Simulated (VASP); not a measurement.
# GaN: single point with PBE+D3(BJ)

System: GaN, a slab with vacuum.

```
CELL_PARAMETERS angstrom
3.20666 0.00000 0.00000
-1.60333 2.77705 0.00000
0.00000 0.00000 17.50000
ATOMIC_POSITIONS crystal
Ga 0.33333 0.66667 0.25714
Ga 0.33333 0.66667 0.45714
N 0.66667 0.33333 0.25714
N 0.00000 0.00000 0.45714
```

| Property | Result |
| --- | --- |
| Program | VASP 6.6.1 |
| Task | single point |
| Functional | PBE |
| Dispersion | D3(BJ) |
| Potentials or basis | VASP PAW PBE potentials, release 64 (Ga_d, N) |
| Cutoff | 520 eV |
| k mesh | 9 × 9 × 1 |
| Occupations | gaussian, width 0.05 eV |
| Spin | no spin polarisation |
| Dipole correction | yes |
| Further INCAR settings | ALGO = Normal; EDIFF = 1e-06; NBANDS = 26; NELMDL = -8 |

The largest force is 0.055 eV/Å. The band gap on the k mesh is 1.84 eV (least direct gap 2.12 eV). The dispersion energy per atom is -0.132 eV.

Forces in eV/Å, atoms in the order of the input:
```
Ga   0.000  0.000  0.030
Ga   0.000  0.000 -0.030
N    0.000  0.000 -0.055
N    0.000  0.000  0.055
```

Levels at points of the mesh, in eV from the valence-band top:
```tsv
k point	band 16	band 17	band 18	band 19	band 20	band 21
(0.00, 0.00, 0.00)	-0.28	-0.28	-0.28	1.84	3.00	4.86
```

Run time: 73 s on 1 thread of Intel Xeon 8481C, on a shared host, peak memory 0.27 GiB.
